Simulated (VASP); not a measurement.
# ZnS (P6_3mc) in VASP: further runs

The runs below take ZnS through single point, with LDA.

All numbers are computed with VASP 6.6.1; they aren't measurements. Logs are shortened: lines on timing, memory, paths and dates and some standing lists are left out, and cuts for length are marked.

## (1) The cell of the first run

The structure is hexagonal, space group P6_3mc (No. 186). Conventional cell: a = 3.682 Å, b = 3.682 Å, c = 6.201 Å, α = 90.00°, β = 90.00°, γ = 120.00°. Zn (site symmetry 3m) has 4 S at 2.28 to 2.29 Å within 3.0 Å. Within 3.0 Å of S (site symmetry 3m) lie 4 Zn at 2.28 to 2.29 Å.

## (2) Single point, LDA (strained cell)

INCAR reads:

```
SYSTEM = ZnS
PREC = Accurate
ENCUT = 500
EDIFF = 1E-6
ISMEAR = 0
SIGMA = 0.02
LREAL = .FALSE.
LASPH = .TRUE.
NELM = 120
ALGO = Normal
ISIF = 2
LWAVE = .FALSE.
LCHARG = .FALSE.
NBANDS = 26
GGA_COMPAT = .FALSE.
```

KPOINTS reads:

```
regular mesh
0
G
  9 9 4
  0 0 0
```

POSCAR reads:

```
ZnS
1.0
    3.6821482582      0.0000000000      0.0000000000
   -1.8410741291      3.1888339321      0.0000000000
    0.0000000000      0.0000000000      6.2008813077
Zn S
2 2
Direct
    0.3333333333      0.6666666667      0.0030423910
    0.6666666667      0.3333333333      0.5030423910
    0.3333333333      0.6666666667      0.3719576090
    0.6666666667      0.3333333333      0.8719576090
```

Potentials or basis: VASP PAW LDA potentials, release 64 (Zn, S).

Launch:

```sh
$ cat potpaw_LDA.64/Zn/POTCAR potpaw_LDA.64/S/POTCAR > POTCAR
$ mpirun -np 1 vasp_std > vasp.out
```

OUTCAR:

```text
SYSTEM = ZnS
   PREC = Accurate
   ENCUT = 500
   EDIFF = 1E-6
   ISMEAR = 0
   LREAL = .FALSE.
   LASPH = .TRUE.
   NELM = 120
   ISIF = 2

 ion  position               nearest neighbor table
   1  0.333  0.667  0.003-   4 2.28   4 2.28   4 2.28   3 2.29
   2  0.667  0.333  0.503-   3 2.28   3 2.28   3 2.28   4 2.29
   3  0.333  0.667  0.372-   2 2.28   2 2.28   2 2.28   1 2.29
   4  0.667  0.333  0.872-   1 2.28   1 2.28   1 2.28   2 2.29

  LATTYP: Found a hexagonal cell.
 ALAT       =     3.6821482582
 C/A-ratio  =     1.6840390101

  Lattice vectors:

 A1 = (   3.6821482582,   0.0000000000,   0.0000000000)
 A2 = (  -1.8410741291,   3.1888339321,   0.0000000000)
 A3 = (   0.0000000000,   0.0000000000,   6.2008813077)

Analysis of symmetry for initial positions (statically):
=====================================================================
 Subroutine PRICEL returns:
 Original cell was already a primitive cell.

 Routine SETGRP: Setting up the symmetry group for a
 hexagonal supercell.

 Subroutine GETGRP returns: Found 12 space group operations
 (whereof  6 operations were pure point group operations)
 out of a pool of 24 trial point group operations.

The static configuration has the point symmetry C_3v.
 The point group associated with its full space group is C_6v.

Analysis of symmetry for dynamics (positions and initial velocities):
=====================================================================
 Subroutine PRICEL returns:
 Original cell was already a primitive cell.

 Routine SETGRP: Setting up the symmetry group for a
 hexagonal supercell.

 Subroutine GETGRP returns: Found 12 space group operations
 (whereof  6 operations were pure point group operations)
 out of a pool of 24 trial point group operations.

The dynamic configuration has the point symmetry C_3v.
 The point group associated with its full space group is C_6v.

 Subroutine INISYM returns: Found 12 space group operations
 (whereof  6 operations are pure point group operations),
 and found     1 'primitive' translations

----------------------------------------------------------------------------------------

                                     Primitive cell

  volume of cell :      72.8093

  direct lattice vectors                    reciprocal lattice vectors
     3.682148258  0.000000000  0.000000000     0.271580591  0.156797127  0.000000000
    -1.841074129  3.188833932  0.000000000     0.000000000  0.313594255  0.000000000
     0.000000000  0.000000000  6.200881308     0.000000000  0.000000000  0.161267399

  length of vectors
     3.682148258  3.682148258  6.200881308     0.313594255  0.313594255  0.161267399

  position of ions in fractional coordinates (direct lattice)
     0.333333333  0.666666667  0.003042391
     0.666666667  0.333333333  0.503042391
     0.333333333  0.666666667  0.371957609
     0.666666667  0.333333333  0.871957609

  ion indices of the primitive-cell ions
   primitive index   ion index
                 1           1
                 2           2
                 3           3
                 4           4

----------------------------------------------------------------------------------------

 KPOINTS: regular mesh

Automatic generation of k-mesh.
 Grid dimensions read from file:
 generate k-points for:    9    9    4

 Generating k-lattice:

  Cartesian coordinates                     Fractional coordinates (reciprocal lattice)
     0.030175621  0.017421903  0.000000000     0.111111111 -0.000000000  0.000000000
     0.000000000  0.034843806  0.000000000     0.000000000  0.111111111  0.000000000
     0.000000000  0.000000000  0.040316850     0.000000000  0.000000000  0.250000000

  Length of vectors
     0.034843806  0.034843806  0.040316850

  Shift w.r.t. Gamma in fractional coordinates (k-lattice)
     0.000000000  0.000000000  0.000000000

 Subroutine IBZKPT returns following result:
 ===========================================

 Found     36 irreducible k-points:

 Following reciprocal coordinates:
            Coordinates               Weight
  0.000000  0.000000  0.000000      1.000000
  0.111111  0.000000  0.000000      6.000000
  0.222222  0.000000  0.000000      6.000000
  0.333333  0.000000  0.000000      6.000000
  0.444444  0.000000  0.000000      6.000000
  0.111111  0.111111  0.000000      6.000000
[... 16 lines left out ...]
  0.333333  0.222222  0.250000     24.000000
  0.333333  0.333333  0.250000      4.000000
 [... further k-points ...]
   k-points           NKPTS =     36   k-points in BZ     NKDIM =     36   number of bands    NBANDS=     26
   number of dos      NEDOS =    301   number of ions     NIONS =      4
   total plane-waves  NPLWV =  37632
   dimension x,y,z NGX =    28 NGY =   28 NGZ =   48
   dimension x,y,z NGXF=    56 NGYF=   56 NGZF=   96
   ions per type =               2   2
   NGX,Y,Z   is equivalent  to a cutoff of  12.64, 12.64, 12.87 a.u.
   NGXF,Y,Z  is equivalent  to a cutoff of  25.28, 25.28, 25.74 a.u.
 SYSTEM =  ZnS
   PREC   = accura    normal or accurate (medium, high low for compatibility)
   ISTART =      0    job   : 0-new  1-cont  2-samecut
   ICHARG =      2    charge: 1-file 2-atom 10-const
   ISPIN  =      1    spin polarized calculation?
   LNONCOLLINEAR =      F non collinear calculations
   LSORBIT =      F    spin-orbit coupling
   LASPH  =      T    aspherical Exc in radial PAW
   ENCUT  =  500.0 eV  36.75 Ry    6.06 a.u.   6.71  6.71 11.31*2*pi/ulx,y,z
   NELM   =    120;   NELMIN=  2; NELMDL= -5     # of ELM steps
   EDIFF  = 0.1E-05   stopping-criterion for ELM
   LREAL  =      F    real-space projection
   EDIFFG = 0.1E-04   stopping-criterion for IOM
   NSW    =      0    number of steps for IOM
   IBRION =     -1    ionic relax: 0-MD 1-quasi-New 2-CG
   NFREE  =      0    steps in history (QN), initial steepest desc. (CG)
   ISIF   =      2    stress and relaxation
   ISYM   =      2    0-nonsym 1-usesym 2-fastsym
   POTIM  = 0.5000    time-step for ionic-motion
   TEBEG  =    0.0;   TEEND  =   0.0 temperature during run
   PSTRESS=    0.0 pullay stress
   NELECT =      36.0000    total number of electrons
   NUPDOWN=      -1.0000    fix difference up-down
   EMIN   =  10.00;   EMAX   =-10.00  energy-range for DOS
   EFERMI =   0.00;   METHOD = LEGACY
   ISMEAR =     0;   SIGMA  =   0.02  broadening in eV -4-tet -1-fermi 0-gaus
   EFERMI_NEDOS =   21; number of points for ismear=-14 and -15
   IALGO  =     38    algorithm
   IMIX   =      4    mixing-type and parameters
     AMIX     =   0.40;   BMIX     =  1.00
     AMIX_MAG =   1.60;   BMIX_MAG =  1.00
  volume/ion in A,a.u.               =      18.20       122.84
  Fermi-wavevector in a.u.,A,eV,Ry     =   1.294534  2.446315 22.800892  1.675818
  Thomas-Fermi vector in A             =   2.426111
   LORBIT       =      0    0 simple, 1 ext, 2 COOP (PROOUT), +10 PAW based schemes
   GGA     = CA    functional components
   LHFCALC =     F    Hartree Fock is set to
   AEXX    =    0.0000 exact exchange contribution
   IVDW    =     0    specifies the selected vdW correction
   LEPSILON=     F    determine dielectric tensor
   LRPA    =     F    only Hartree local field effects (RPA)
 non-spin polarized calculation
 Gauss-broadening in eV      SIGMA  =   0.02
  energy-cutoff  :      500.00
  volume of cell :       72.81
 maximum number of plane-waves:      1864
 NGX is ok and might be reduce to    28

 number of electron      36.0000020 magnetization

 Free energy of the ion-electron system (eV)
  ---------------------------------------------------
  ext. energy  EPLUGINS =         0.00000000
  ---------------------------------------------------
  free energy    TOTEN  =       -16.38157190 eV

  energy without entropy =      -16.38157190  energy(sigma->0) =      -16.38157190

 E-fermi :   2.9493     XC(G=0): -10.4090

 val. band max:        2.7945721270   @ k =   0.0000   0.0000   0.0000
 cond. band min:       5.0190641342   @ k =   0.0000   0.0000   0.0000
 fundamental gap:      2.2244920072
 Fermi energy:         2.9493133520

 k-point     1 :       0.0000    0.0000    0.0000
  band No.  band energies     occupation
      1     -10.9877      2.00000
      2      -9.9284      2.00000
      3      -4.1419      2.00000
      4      -4.0941      2.00000
      5      -4.0941      2.00000
      6      -3.9993      2.00000
[... 18 lines left out ...]
     25      10.4365      0.00000
     26      11.9480      0.00000

 k-point     2 :       0.1111    0.0000    0.0000
  band No.  band energies     occupation
      1     -10.8885      2.00000
      2      -9.8688      2.00000
      3      -4.1212      2.00000
      4      -4.1065      2.00000
      5      -4.0762      2.00000
      6      -3.9921      2.00000
[... 18 lines left out ...]
     25      10.8507      0.00000
     26      11.3655      0.00000

 k-point     3 :       0.2222    0.0000    0.0000
  band No.  band energies     occupation
      1     -10.6140      2.00000
      2      -9.7186      2.00000
      3      -4.1331      2.00000
      4      -4.0760      2.00000
      5      -4.0364      2.00000
      6      -3.9512      2.00000
[... 18 lines left out ...]
     25      11.0557      0.00000
     26      11.5133      0.00000

 k-point     4 :       0.3333    0.0000    0.0000
  band No.  band energies     occupation
      1     -10.2407      2.00000
      2      -9.5626      2.00000
      3      -4.1365      2.00000
      4      -4.0396      2.00000
      5      -4.0040      2.00000
      6      -3.8403      2.00000
[... 18 lines left out ...]
     25      11.3571      0.00000
     26      12.7663      0.00000
[... 496 lines left out ...]
      1      -9.9729      2.00000
      2      -9.5883      2.00000
      3      -4.0659      2.00000
      4      -4.0557      2.00000
      5      -3.9212      2.00000
      6      -3.8821      2.00000
[... 18 lines left out ...]
     25      11.0421      0.00000
     26      12.0975      0.00000

 k-point    23 :       0.3333    0.2222    0.2500
  band No.  band energies     occupation
      1      -9.7237      2.00000
      2      -9.5300      2.00000
      3      -4.0757      2.00000
      4      -3.9768      2.00000
      5      -3.9069      2.00000
      6      -3.7973      2.00000
[... 18 lines left out ...]
     25      12.0259      0.00000
     26      12.5525      0.00000

 k-point    24 :       0.3333    0.3333    0.2500
  band No.  band energies     occupation
      1      -9.5739      2.00000
      2      -9.5739      2.00000
      3      -4.0721      2.00000
      4      -3.9196      2.00000
      5      -3.9196      2.00000
      6      -3.7976      2.00000
[... 18 lines left out ...]
     25      12.7560      0.00000
     26      12.8959      0.00000

 [... further k-points ...]

------------------------ aborting loop because EDIFF is reached ----------------------------------------

  FORCE on cell =-STRESS in cart. coord.  units (eV):
  Direction    XX          YY          ZZ          XY          YZ          ZX
  --------------------------------------------------------------------------------------
  -------------------------------------------------------------------------------------
  Total        1.3304175      1.3304175      0.1249713      0.0000000      0.0000000      0.0000000
  in kB       29.2760141     29.2760141      2.7500097      0.0000000      0.0000000      0.0000000
  external PRESSURE =      20.4340126 kB  Pullay stress =       0.0000000 kB

 VOLUME and BASIS-vectors are now :
 -----------------------------------------------------------------------------
  energy-cutoff  :      500.00
  volume of cell :       72.81
      direct lattice vectors                 reciprocal lattice vectors
     3.682148258  0.000000000  0.000000000     0.271580591  0.156797127  0.000000000
    -1.841074129  3.188833932  0.000000000     0.000000000  0.313594255  0.000000000
     0.000000000  0.000000000  6.200881308     0.000000000  0.000000000  0.161267399

 POSITION                                       TOTAL-FORCE (eV/Angst)
 -----------------------------------------------------------------------------------
     -0.00000      2.12589      0.01887        -0.000000     -0.000000      0.001750
      1.84107      1.06294      3.11931        -0.000000     -0.000000      0.001750
     -0.00000      2.12589      2.30646         0.000000     -0.000000     -0.001750
      1.84107      1.06294      5.40691        -0.000000      0.000000     -0.001750
 -----------------------------------------------------------------------------------
    total drift:                               -0.000001     -0.000001      0.002729

  FREE ENERGIE OF THE ION-ELECTRON SYSTEM (eV)
  ---------------------------------------------------
  free  energy   TOTEN  =       -16.3815719007 eV

  energy  without entropy=      -16.3815719007  energy(sigma->0) =      -16.38157190
```

Run time: 51 s. Hardware: 1 thread of Intel Xeon 8481C, shared host; peak memory 0.19 GiB.

Results:

* Free energy: -16.3816 eV
* Pressure: 2.0 GPa
* Band gap on the k mesh: 2.22 eV

Levels at points of the mesh, in eV from the valence-band top:
```
           k point  band 15  band 16  band 17  band 18  band 19  band 20  band 21  band 22
(0.00, 0.00, 0.00)    -0.97    -0.25     0.00     0.00     2.22     3.25     6.09     6.19
(0.00, 0.00, 0.50)    -0.51    -0.51    -0.51    -0.51     3.68     3.68     6.66     6.66
```

Caveat: the cell differs from its parent crystal (strained cell).

## (3) Single point, LDA (strained cell)

INCAR reads:

```
PREC = Accurate
ENCUT = 500
EDIFF = 1E-6
ISMEAR = 0
SIGMA = 0.02
LREAL = False
LASPH = True
NELM = 120
ALGO = Normal
ISIF = 2
LWAVE = False
LCHARG = True
GGA = CA
LELF = True
LVHAR = True
NBANDS = 26
GGA_COMPAT = False
```

KPOINTS reads:

```
Automatic mesh
0
Gamma
  9 9 4
```

POSCAR reads:

```
ZnS
1.0
    3.6821482582      0.0000000000      0.0000000000
   -1.8410741291      3.1888339321      0.0000000000
    0.0000000000      0.0000000000      6.1978206912
Zn S
2 2
Direct
    0.3333333333      0.6666666667      0.0029961610
    0.6666666667      0.3333333333      0.5029961610
    0.3333333333      0.6666666667      0.3720038390
    0.6666666667      0.3333333333      0.8720038390
```

Potentials or basis: VASP PAW LDA potentials, release 64 (Zn, S).

Launch:

```sh
$ cat potpaw_LDA.64/Zn/POTCAR potpaw_LDA.64/S/POTCAR > POTCAR
$ mpirun -np 1 vasp_std > vasp.out
```

Wall time 31 s (1 thread of Intel Xeon 8481C, shared host); peak memory 0.19 GiB.

The run converged. Its results:

| Item | Value |
| --- | --- |
| Free energy | -16.3815 eV |
| Pressure | 2.1 GPa |
| Band gap on the k mesh | 2.23 eV |

Forces on the atoms (eV/Å):
```
Zn   0.000  0.000  0.002
Zn   0.000  0.000  0.002
S    0.000  0.000 -0.002
S    0.000  0.000 -0.002
```

Stress tensor (GPa, compression positive):
```
2.96 0.00 0.00
0.00 2.96 0.00
0.00 0.00 0.36
```

Levels at points of the mesh, in eV from the valence-band top:
```
           k point  band 14  band 15  band 16  band 17  band 18  band 19  band 20  band 21  band 22  band 23
(0.00, 0.00, 0.00)    -0.98    -0.98    -0.25     0.00     0.00     2.23     3.25     6.09     6.19     6.19
(0.00, 0.00, 0.50)    -3.31    -0.51    -0.51    -0.51    -0.51     3.68     3.68     6.66     6.66     6.68
```

Caveat: the cell differs from its parent crystal (strained cell).
